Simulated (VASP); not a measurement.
Write the native input for VASP 6.6.1 that does the following.

```yaml
Task: single point
Functional: PBEsol
Potentials_or_basis: VASP PAW PBE potentials, release 64 (Be, H)
Cutoff: 520 eV
k_mesh: 3 × 2 × 1
Occupations: fermi-dirac, width 0.15 eV
Spin: no spin polarisation
Dipole_correction: no
Further_INCAR_settings: LREAL = Auto; ALGO = Normal; EDIFF = 1e-07; NBANDS = 34
```

The structure of Be18H lies in POSCAR:

```
Be18H
1.0
    4.5800000000      0.0000000000      0.0000000000
    3.4350000000      5.9495950000      0.0000000000
    0.0000000000      0.0000000000     14.5884300000
Be H
18 1
Direct
    0.0000000000      0.0000000000      0.0685474722
    0.5000000000      0.0000000000      0.0685474722
   -0.0000002101      0.3333336135      0.0685474722
    0.4999997899      0.3333336135      0.0685474722
   -0.0000004202      0.6666672269      0.0685474722
    0.4999995798      0.6666672269      0.0685474722
   -0.1318298592      0.2224689244      0.1891841686
    0.3436836902      0.1913911787      0.1991578258
   -0.1519040551      0.5483902686      0.1847971303
    0.2879010642      0.5923764559      0.1982667086
   -0.1240375348      0.8549321424      0.1963131057
    0.3636731676      0.8686977853      0.1958264186
    0.0185604547      0.0018320575      0.3176695505
    0.5222607900     -0.0214132222      0.3151607130
   -0.0014279418      0.3380902398      0.3210078124
    0.4685394421      0.3544947177      0.3099922336
   -0.0293295753      0.6593389970      0.3222005384
    0.4816127628      0.6682135507      0.3128095347
    0.8405219180      0.8785471952      0.3610189719
```

These files were run (other wordings do the same):

INCAR

```
PREC = Accurate
ENCUT = 520
EDIFF = 1E-7
ISMEAR = -1
SIGMA = 0.15
LREAL = Auto
LASPH = T
NELM = 60
ALGO = Normal
ISIF = 2
LWAVE = F
LCHARG = F
GGA = PS
NBANDS = 34
```

KPOINTS

```
Automatic mesh
0
Gamma
  3 2 1
```

Potentials or basis: VASP PAW PBE potentials, release 64 (Be, H).

Run with:

```console
$ cat potpaw_PBE.64/Be/POTCAR potpaw_PBE.64/H/POTCAR > POTCAR
$ mpirun -np 1 vasp_std > vasp.out
```

Results of the run:

```yaml
Largest_force: 2.879 eV/Å
Band_gap_on_the_k_mesh: zero (an odd number of electrons rules out a gap without spin polarisation)
```

Caveat: the k points lie up to 0.53 Å⁻¹ apart, too coarse for converged energies and pressures of a metal; there is no dipole correction, which matters where the two faces differ; the PAW data sets were made with another functional, which shifts forces and pressure a little.

It took 3.9 min on 1 thread of Intel Xeon 8259CL, with other jobs on the host, peak memory 0.45 GiB.
